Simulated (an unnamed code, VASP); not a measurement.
**One calculation of InAsH2, two programs**

```
In As H
1.0
     4.35829    0.00000    0.00000
    -2.17915    3.77439    0.00000
     0.00000    0.00000   22.11590
In As H
1 1 2
Direct
  0.33333 0.66667 0.51461
  0.66667 0.33333 0.47563
  0.33333 0.66667 0.59305
  0.66667 0.33333 0.40695
```

Alike in both runs: functional PBE; dispersion D3(BJ); k mesh 9 × 9 × 1; occupations gaussian, width 0.05 eV; no spin polarisation.

The unnamed code relaxed the structure, and its values are those at the end. VASP's run is a single point on that final structure, the one shown.

```csv
,VASP,unnamed code
version,VASP 6.6.1,unnamed code
potentials or method,"VASP PAW PBE potentials, release 64 (In_d, As, H)","scalar-relativistic, plane waves, PAW"
plane-wave cutoff (eV),400,600
valence electrons in the cell,20,30
```

The unnamed code gave:

```
gap on the k mesh at the Fermi level (eV) : 1.42
rms of the force components (eV/Å)        : 0.003
```

Task: What did VASP give for the same quantities?

Result: gap on the k mesh at the Fermi level (eV): 1.42; rms of the force components (eV/Å): 0.036.

VASP's potentials hold 20 valence electrons a cell and the unnamed code's 30, so a difference there can come from the potentials and not from the codes.

Run times:

|  | unnamed code | VASP |
| --- | --- | --- |
| wall time | 8.5 s | not given |
| run on | 1 thread | 1 core |
| processor | AMD EPYC 9R45 (Zen 5) | Intel Xeon 8259CL |
| launch command | `dft run input.yaml --threads 1 --pin off --max-ram 2211MiB --backend cpu --events-out ev --progress --plain --runs-dir out` | `mpirun -np 1 vasp_std > vasp.out` |

Each time is that of a single run on a shared host, so it is rough. The unnamed code's time covers its whole relaxation, of 2 steps. The unnamed code was a development build.
